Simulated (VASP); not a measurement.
# W (Im-3m) in VASP: single point with PBE

Aim: the single point of W with PBE.

All numbers are computed with VASP 6.6.1; they aren't measurements. Logs are shortened: lines on timing, memory, paths and dates and some standing lists are left out, and cuts for length are marked.

### 1 The cell of the first run

The structure is cubic, space group Im-3m (No. 229). The conventional cell has a = 3.185 Å, b = 3.185 Å, c = 3.185 Å, α = 90.00°, β = 90.00°, γ = 90.00°. W (site symmetry m-3m) has 14 W at 2.76 to 3.19 Å within 3.6 Å.

### 2 Single point, PBE

Contents of INCAR:

```
SYSTEM = W
PREC = Accurate ; ENCUT = 500
EDIFF = 1E-6 ; ISMEAR = 0
SIGMA = 0.1 ; LREAL = .FALSE.
LASPH = .TRUE. ; NELM = 120
ALGO = Normal ; ISIF = 2
LWAVE = .FALSE. ; LCHARG = .TRUE.
GGA = PE ; LELF = .TRUE.
LVHAR = .TRUE. ; NBANDS = 13
GGA_COMPAT = .FALSE.
```

Contents of KPOINTS:

```
Automatic mesh
0
G
  8 8 8
  0 0 0
```

Contents of POSCAR:

```
W
1.0
   -1.5926102180      1.5926102180      1.5926102180
    1.5926102180     -1.5926102180      1.5926102180
    1.5926102180      1.5926102180     -1.5926102180
W
1
Direct
    0.0000000000      0.0000000000      0.0000000000
```

Potentials or basis: VASP PAW PBE potentials, release 64 (W_sv).

The run is started by

```bash
cat potpaw_PBE.64/W_sv/POTCAR > POTCAR
mpirun -np 1 vasp_std > vasp.out
```

OUTCAR:

```text
SYSTEM = W
   PREC = Accurate
   ENCUT = 500
   EDIFF = 1E-6
   ISMEAR = 0
   LREAL = .FALSE.
   LASPH = .TRUE.
   NELM = 120
   ISIF = 2
   GGA = PE

 ion  position               nearest neighbor table
   1  0.000  0.000  0.000-

  LATTYP: Found a body centered cubic cell.
 ALAT       =     3.1852204360

  Lattice vectors:

 A1 = (  -1.5926102180,   1.5926102180,   1.5926102180)
 A2 = (   1.5926102180,  -1.5926102180,   1.5926102180)
 A3 = (   1.5926102180,   1.5926102180,  -1.5926102180)

Analysis of symmetry for initial positions (statically):
=====================================================================
 Subroutine PRICEL returns:
 Original cell was already a primitive cell.

 Routine SETGRP: Setting up the symmetry group for a
 body centered cubic supercell.

 Subroutine GETGRP returns: Found 48 space group operations
 (whereof 48 operations were pure point group operations)
 out of a pool of 48 trial point group operations.

The static configuration has the point symmetry O_h .

Analysis of symmetry for dynamics (positions and initial velocities):
=====================================================================
 Subroutine PRICEL returns:
 Original cell was already a primitive cell.

 Routine SETGRP: Setting up the symmetry group for a
 body centered cubic supercell.

 Subroutine GETGRP returns: Found 48 space group operations
 (whereof 48 operations were pure point group operations)
 out of a pool of 48 trial point group operations.

The dynamic configuration has the point symmetry O_h .

 Subroutine INISYM returns: Found 48 space group operations
 (whereof 48 operations are pure point group operations),
 and found     1 'primitive' translations

----------------------------------------------------------------------------------------

                                     Primitive cell

  volume of cell :      16.1580

  direct lattice vectors                    reciprocal lattice vectors
    -1.592610218  1.592610218  1.592610218     0.000000000  0.313950014  0.313950014
     1.592610218 -1.592610218  1.592610218     0.313950014  0.000000000  0.313950014
     1.592610218  1.592610218 -1.592610218     0.313950014  0.313950014  0.000000000

  length of vectors
     2.758481814  2.758481814  2.758481814     0.443992367  0.443992367  0.443992367

  position of ions in fractional coordinates (direct lattice)
     0.000000000  0.000000000  0.000000000

  ion indices of the primitive-cell ions
   primitive index   ion index
                 1           1

----------------------------------------------------------------------------------------

 KPOINTS: Automatic mesh

Automatic generation of k-mesh.
 Grid dimensions read from file:
 generate k-points for:    8    8    8

 Generating k-lattice:

  Cartesian coordinates                     Fractional coordinates (reciprocal lattice)
     0.000000000  0.039243752  0.039243752     0.125000000  0.000000000  0.000000000
     0.039243752  0.000000000  0.039243752     0.000000000  0.125000000  0.000000000
     0.039243752  0.039243752  0.000000000     0.000000000  0.000000000  0.125000000

  Length of vectors
     0.055499046  0.055499046  0.055499046

  Shift w.r.t. Gamma in fractional coordinates (k-lattice)
     0.000000000  0.000000000  0.000000000

 Subroutine IBZKPT returns following result:
 ===========================================

 Found     29 irreducible k-points:

 Following reciprocal coordinates:
            Coordinates               Weight
  0.000000  0.000000  0.000000      1.000000
  0.125000  0.000000  0.000000     12.000000
  0.250000  0.000000  0.000000     12.000000
  0.375000  0.000000  0.000000     12.000000
  0.500000  0.000000  0.000000      6.000000
  0.125000  0.125000  0.000000     24.000000
[... 16 lines left out ...]
 -0.250000  0.250000  0.250000      6.000000
 -0.375000  0.375000  0.250000     24.000000
 [... further k-points ...]
   k-points           NKPTS =     29   k-points in BZ     NKDIM =     29   number of bands    NBANDS=     13
   number of dos      NEDOS =    301   number of ions     NIONS =      1
   total plane-waves  NPLWV =   8000
   dimension x,y,z NGX =    20 NGY =   20 NGZ =   20
   dimension x,y,z NGXF=    40 NGYF=   40 NGZF=   40
   ions per type =               1
   NGX,Y,Z   is equivalent  to a cutoff of  12.05, 12.05, 12.05 a.u.
   NGXF,Y,Z  is equivalent  to a cutoff of  24.11, 24.11, 24.11 a.u.
 SYSTEM =  W
   PREC   = accura    normal or accurate (medium, high low for compatibility)
   ISTART =      0    job   : 0-new  1-cont  2-samecut
   ICHARG =      2    charge: 1-file 2-atom 10-const
   ISPIN  =      1    spin polarized calculation?
   LNONCOLLINEAR =      F non collinear calculations
   LSORBIT =      F    spin-orbit coupling
   LASPH  =      T    aspherical Exc in radial PAW
   ENCUT  =  500.0 eV  36.75 Ry    6.06 a.u.   5.03  5.03  5.03*2*pi/ulx,y,z
   NELM   =    120;   NELMIN=  2; NELMDL= -5     # of ELM steps
   EDIFF  = 0.1E-05   stopping-criterion for ELM
   LREAL  =      F    real-space projection
   EDIFFG = 0.1E-04   stopping-criterion for IOM
   NSW    =      0    number of steps for IOM
   IBRION =     -1    ionic relax: 0-MD 1-quasi-New 2-CG
   NFREE  =      0    steps in history (QN), initial steepest desc. (CG)
   ISIF   =      2    stress and relaxation
   ISYM   =      2    0-nonsym 1-usesym 2-fastsym
   POTIM  = 0.5000    time-step for ionic-motion
   TEBEG  =    0.0;   TEEND  =   0.0 temperature during run
   PSTRESS=    0.0 pullay stress
   NELECT =      14.0000    total number of electrons
   NUPDOWN=      -1.0000    fix difference up-down
   EMIN   =  10.00;   EMAX   =-10.00  energy-range for DOS
   EFERMI =   0.00;   METHOD = LEGACY
   ISMEAR =     0;   SIGMA  =   0.10  broadening in eV -4-tet -1-fermi 0-gaus
   EFERMI_NEDOS =   21; number of points for ismear=-14 and -15
   IALGO  =     38    algorithm
   IMIX   =      4    mixing-type and parameters
     AMIX     =   0.40;   BMIX     =  1.00
     AMIX_MAG =   1.60;   BMIX_MAG =  1.00
  volume/ion in A,a.u.               =      16.16       109.04
  Fermi-wavevector in a.u.,A,eV,Ry     =   1.560707  2.949308 33.141153  2.435806
  Thomas-Fermi vector in A             =   2.663879
   LORBIT       =      0    0 simple, 1 ext, 2 COOP (PROOUT), +10 PAW based schemes
   GGA     = PE    functional components
   LHFCALC =     F    Hartree Fock is set to
   AEXX    =    0.0000 exact exchange contribution
   IVDW    =     0    specifies the selected vdW correction
   LEPSILON=     F    determine dielectric tensor
   LRPA    =     F    only Hartree local field effects (RPA)
 non-spin polarized calculation
 Gauss-broadening in eV      SIGMA  =   0.10
  energy-cutoff  :      500.00
  volume of cell :       16.16
 maximum number of plane-waves:       427
   NGX =  9   NGY =  9   NGZ =  9

 number of electron      14.0000000 magnetization

 Free energy of the ion-electron system (eV)
  ---------------------------------------------------
  ext. energy  EPLUGINS =         0.00000000
  ---------------------------------------------------
  free energy    TOTEN  =       -12.95601264 eV

  energy without entropy =      -12.95601101  energy(sigma->0) =      -12.95601182

 E-fermi :  10.9615     XC(G=0): -13.5322

 val. band max:       10.6794014415   @ k =   0.1250   0.0000   0.0000
 cond. band min:      11.2468664431   @ k =  -0.2500   0.2500   0.1250
 fundamental gap:      0.5674650015
 Fermi energy:        10.9614792689

 k-point     1 :       0.0000    0.0000    0.0000
  band No.  band energies     occupation
      1     -63.0368      2.00000
      2     -26.6264      2.00000
      3     -26.6264      2.00000
      4     -26.6264      2.00000
      5       1.6378      2.00000
      6       9.9747      2.00000
      7       9.9747      2.00000
      8       9.9747      2.00000
      9      13.3863      0.00000
     10      13.3863      0.00000
     11      25.6410      0.00000
     12      25.6410      0.00000
     13      25.6410      0.00000

 k-point     2 :       0.1250    0.0000    0.0000
  band No.  band energies     occupation
      1     -63.0190      2.00000
      2     -26.8156      2.00000
      3     -26.6860      2.00000
      4     -26.6272      2.00000
      5       2.3520      2.00000
      6       9.5590      2.00000
      7       9.8313      2.00000
      8      10.6794      1.99993
      9      12.8623      0.00000
     10      13.4025      0.00000
     11      26.1632      0.00000
     12      26.8657      0.00000
     13      27.1707      0.00000

 k-point     3 :       0.2500    0.0000    0.0000
  band No.  band energies     occupation
      1     -62.9756      2.00000
      2     -27.2539      2.00000
      3     -26.8273      2.00000
      4     -26.6294      2.00000
      5       4.0173      2.00000
      6       8.6947      2.00000
      7       9.3547      2.00000
      8      12.6681      0.00000
      9      12.7734      0.00000
     10      13.5711      0.00000
     11      25.8201      0.00000
     12      27.4461      0.00000
     13      30.1050      0.00000

 k-point     4 :       0.3750    0.0000    0.0000
  band No.  band energies     occupation
      1     -62.9319      2.00000
      2     -27.6691      2.00000
      3     -26.9652      2.00000
      4     -26.6316      2.00000
      5       4.9939      2.00000
      6       7.9668      2.00000
      7      10.2441      2.00000
      8      13.2842      0.00000
      9      13.9647      0.00000
     10      15.4321      0.00000
     11      23.6534      0.00000
     12      23.8988      0.00000
     13      30.3338      0.00000

 k-point     5 :       0.5000    0.0000    0.0000
  band No.  band energies     occupation
      1     -62.9138      2.00000
      2     -27.8351      2.00000
      3     -27.0214      2.00000
      4     -26.6326      2.00000
      5       5.0170      2.00000
      6       7.6944      2.00000
      7      11.7811      0.00000
      8      13.2694      0.00000
      9      14.2248      0.00000
     10      17.1534      0.00000
     11      21.9458      0.00000
     12      22.6039      0.00000
     13      27.7397      0.00000
[... 257 lines left out ...]
 k-point    22 :       0.2500    0.2500    0.2500
  band No.  band energies     occupation
      1     -62.9056      2.00000
      2     -27.2361      2.00000
      3     -27.2361      2.00000
      4     -27.2361      2.00000
      5       8.2500      2.00000
      6       8.2500      2.00000
      7       8.2500      2.00000
      8      14.3842      0.00000
      9      14.3842      0.00000
     10      17.6060      0.00000
     11      23.2010      0.00000
     12      23.2010      0.00000
     13      23.2010      0.00000

 k-point    23 :      -0.2500    0.2500    0.2500
  band No.  band energies     occupation
      1     -62.9218      2.00000
      2     -27.2755      2.00000
      3     -27.0441      2.00000
      4     -27.0441      2.00000
      5       5.9963      2.00000
      6       8.4477      2.00000
      7      10.6501      1.99999
      8      10.6501      1.99999
      9      12.5052      0.00000
     10      14.5669      0.00000
     11      25.5203      0.00000
     12      30.3159      0.00000
     13      30.3159      0.00000

 k-point    24 :      -0.3750    0.3750    0.2500
  band No.  band energies     occupation
      1     -62.8837      2.00000
      2     -27.5299      2.00000
      3     -27.1925      2.00000
      4     -27.0790      2.00000
      5       6.7039      2.00000
      6       7.4401      2.00000
      7      10.6568      1.99998
      8      11.4341      0.00000
      9      14.8091      0.00000
     10      15.4368      0.00000
     11      24.5981      0.00000
     12      27.0622      0.00000
     13      28.2446      0.00000

 [... further k-points ...]

------------------------ aborting loop because EDIFF is reached ----------------------------------------

  FORCE on cell =-STRESS in cart. coord.  units (eV):
  Direction    XX          YY          ZZ          XY          YZ          ZX
  --------------------------------------------------------------------------------------
  -------------------------------------------------------------------------------------
  Total        0.0362147      0.0362147      0.0362147      0.0000000      0.0000000      0.0000000
  in kB        3.5909349      3.5909349      3.5909349      0.0000000      0.0000000      0.0000000
  external PRESSURE =       3.5909349 kB  Pullay stress =       0.0000000 kB

 VOLUME and BASIS-vectors are now :
 -----------------------------------------------------------------------------
  energy-cutoff  :      500.00
  volume of cell :       16.16
      direct lattice vectors                 reciprocal lattice vectors
    -1.592610218  1.592610218  1.592610218     0.000000000  0.313950014  0.313950014
     1.592610218 -1.592610218  1.592610218     0.313950014  0.000000000  0.313950014
     1.592610218  1.592610218 -1.592610218     0.313950014  0.313950014  0.000000000

 POSITION                                       TOTAL-FORCE (eV/Angst)
 -----------------------------------------------------------------------------------
      0.00000      0.00000      0.00000        -0.000000      0.000000     -0.000000
 -----------------------------------------------------------------------------------
    total drift:                                0.000000      0.000000      0.000000

  FREE ENERGIE OF THE ION-ELECTRON SYSTEM (eV)
  ---------------------------------------------------
  free  energy   TOTEN  =       -12.9560126373 eV

  energy  without entropy=      -12.9560110085  energy(sigma->0) =      -12.95601182
```

Wall time 3.6 s (1 thread of Intel Xeon 8481C, shared host); peak memory 0.12 GiB.

Results:

```
Free energy            : -12.9560 eV
Pressure               : 0.4 GPa
Band gap on the k mesh : zero (bands 7 and 8 overlap by 6.23 eV)
```

Levels at points of the mesh, in eV from the Fermi level:
| k point | band 3 | band 4 | band 5 | band 6 | band 7 | band 8 | band 9 | band 10 | band 11 | band 12 |
| --- | --- | --- | --- | --- | --- | --- | --- | --- | --- | --- |
| (0.00, 0.00, 0.00) | -37.59 | -37.59 | -9.32 | -0.99 | -0.99 | -0.99 | 2.42 | 2.42 | 14.68 | 14.68 |
| (0.50, 0.00, 0.00) | -37.98 | -37.59 | -5.94 | -3.27 | 0.82 | 2.31 | 3.26 | 6.19 | 10.98 | 11.64 |
| (0.50, 0.50, 0.50) | -38.44 | -38.44 | -5.47 | -5.47 | 5.24 | 5.24 | 5.24 | 8.30 | 8.30 | 8.30 |

Caveat: spin-orbit coupling is left out, which moves the levels of the heavy elements.

The gap in the log of VASP goes by the Fermi energy; the results here count the filled bands.